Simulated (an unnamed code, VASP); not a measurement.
## One calculation of Ca, two programs

Contents of POSCAR:

```
Ca
1.0
    2.6150000000      0.0000000000      0.0000000000
    0.0000000000      2.6150000000      0.0000000000
    0.0000000000      0.0000000000      2.6150000000
Ca
1
Direct
    0.0000000000      0.0000000000      0.0000000000
```

Contents of INCAR.step1:

```
ALGO = Normal
EDIFF = 1E-4
ENCUT = 600
GGA = PE
ISMEAR = -1
LASPH = True
LCHARG = False
LREAL = False
LWAVE = True
NELM = 60
PREC = Accurate
SIGMA = 0.1
```

File INCAR.step2:

```
ALGO = Normal
BPARAM = 11.95
CPARAM = 0.0093
EDIFF = 1E-7
EDIFFG = -0.01
ENCUT = 600
IBRION = 2
ISIF = 3
ISMEAR = -1
ISTART = 1
IVDW_NL = 2
LASPH = True
LCHARG = False
LMIXTAU = True
LREAL = False
LUSE_VDW = True
LWAVE = False
METAGGA = R2SCAN
NELM = 60
NSW = 80
PREC = Accurate
SIGMA = 0.1
```

File KPOINTS:

```
k-points
0
Gamma
  12 12 12
```

Input for the unnamed code:

```yaml
crystal:
  lattice:
    - [2.615, 0.0, 0.0]
    - [0.0, 2.615, 0.0]
    - [0.0, 0.0, 2.615]
  atoms:
    - { symbol: Ca, position: [0.0, 0.0, 0.0] }
kpoints:
  mp_grid:
    grid: [12, 12, 12]
hamiltonian:
  xc: r2scan
  dispersion: rvv10
scf:
  occupations:
    method: fermi_dirac
    width: 0.1
relax:
  f_tol: 0.01
  max_steps: 60
  cell: {}
```

Alike in both runs: task relaxation of cell and atoms; functional r2SCAN; dispersion rVV10; k mesh 12 × 12 × 12; occupations fermi-dirac, width 0.1 eV; no spin polarisation.

|  | VASP | unnamed code |
| --- | --- | --- |
| version | VASP 6.6.1 | unnamed code |
| potentials or method | VASP PAW PBE potentials, release 64 (Ca_sv), cutoff 600 eV | plane waves, PAW |
| valence electrons in the cell | 10 | 10 |

|  | VASP | unnamed code | unnamed code less VASP |
| --- | --- | --- | --- |
| relaxed volume (Å³/atom) | 41.85 | 42.13 | +0.282 |
| relaxed length of the cell vector where the two differ most in proportion (Å) | 3.472 | 3.480 | +0.0078 |

VASP's potentials were made for PBE, not for r2SCAN.

Noted on VASP's run: the volume moved by over 15 %.

How long it took:

|  | unnamed code | VASP |
| --- | --- | --- |
| wall time | 42 s | not given |
| run on | 1 thread | 1 core |
| processor | Arm Neoverse V2 | Intel Xeon 6975P-C (Granite Rapids) |
| launch command | not recorded | `mpirun -np 1 vasp_std > vasp.out` |

Each time is that of a single run on a host shared with other jobs, which can slow it. The unnamed code's time covers its whole relaxation, of 12 steps. The unnamed code was a development build.
